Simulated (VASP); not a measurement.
A run of VASP 6.6.1 is set up as follows.

The input INCAR:

```
SYSTEM = Ru
PREC = Accurate ; ENCUT = 600
EDIFF = 1E-6 ; ISMEAR = -1
SIGMA = 0.1 ; LREAL = .False.
LASPH = .True. ; NELM = 60
ALGO = Normal ; ISIF = 3
LWAVE = .False. ; LCHARG = .False.
GGA = PS ; IBRION = 2
NSW = 80 ; EDIFFG = -0.01
```

The input KPOINTS:

```
regular mesh
0
Gamma
  6 6 6
  0 0 0
```

POSCAR

```
Ru
1.0
    4.7686371176      0.0000000000      0.0000000000
    0.0000000000      4.7686371176      0.0000000000
    0.0000000000      0.0000000000      4.7686371176
Ru
8
Direct
    0.0000000000      0.0000000000      0.0000000000
    0.5000000000      0.5000000000      0.5000000000
    0.2500000000      0.0000000000      0.5000000000
    0.7500000000      0.0000000000      0.5000000000
    0.5000000000      0.2500000000      0.0000000000
    0.5000000000      0.7500000000      0.0000000000
    0.0000000000      0.5000000000      0.2500000000
    0.0000000000      0.5000000000      0.7500000000
```

Potentials or basis: VASP PAW PBE potentials, release 64 (Ru_pv).

Launch:

```bash
$ cat potpaw_PBE.64/Ru_pv/POTCAR > POTCAR
$ mpirun -np 1 vasp_std > vasp.out
```

**Question.** Estimate the band gap on the k mesh.

**Answer.** Zero (bands 56 and 57 overlap by 0.93 eV).

**Question.** Predict the relaxed volume.

**Answer.** 13.75 Å³/atom.

**Question.** Estimate the space group after relaxing (to 0.1 Å).

**Answer.** Pm-3n (No. 223).

The path:
```tsv
step	energy change (eV)	largest force (eV/Å)	pressure (GPa)	volume (Å³)
1	0.0000	0.0000	4.70	108.44
2	0.1705	0.0000	-12.31	114.79
3	-0.0222	0.0000	-0.08	110.01
```

Caveat: the PAW data sets were made with another functional, which shifts forces and pressure a little.

Cost: the PBEsol cell relaxation behind this (8 atoms in its input) took 11 min (wall time) on one MPI rank of Intel Xeon (Emerald Rapids). The host was shared, so the time is rough.
